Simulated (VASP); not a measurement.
A run of VASP 6.6.1 is set up as follows.

Contents of INCAR:

```
ALGO = Normal ; EDIFF = 1E-7
EDIFFG = -0.001 ; ENCUT = 500
GGA_COMPAT = F ; IBRION = 2
ISIF = 3 ; ISMEAR = -1
LASPH = T ; LCHARG = F
LREAL = F ; LWAVE = F
NELM = 120 ; NELMIN = 4
NSW = 80 ; PREC = Accurate
SIGMA = 0.15
```

The input KPOINTS:

```
k-points
0
Gamma
  16 16 16
```

The input POSCAR:

```
Mo
1.0
   -1.5569582855      1.5569582855      1.5569582855
    1.5569582855     -1.5569582855      1.5569582855
    1.5569582855      1.5569582855     -1.5569582855
Mo
1
Direct
    0.0000000000      0.0000000000      0.0000000000
```

Potentials or basis: VASP PAW LDA potentials, release 64 (Mo_sv).

Run with:

```bash
$ cat potpaw_LDA.64/Mo_sv/POTCAR > POTCAR
$ mpirun -np 1 vasp_std > vasp.out
```

Predict the relaxed volume.

15.12 Å³/atom.

What does it give for the relaxed cell?

a = 2.698 Å, b = 2.698 Å, c = 2.698 Å, α = 109.47°, β = 109.47°, γ = 109.47°.

What does it give for the space group after relaxing (to 0.1 Å)?

Im-3m (No. 229).

Final structure:
```
Mo
1.0
    -1.55784    1.55784    1.55784
     1.55784   -1.55784    1.55784
     1.55784    1.55784   -1.55784
Mo
1
Direct
  0.00000 0.00000 0.00000
```

Timing: the LDA cell relaxation behind this took 63 s of wall time on one MPI rank of Intel Xeon 8481C. The host was shared, so the time is rough.
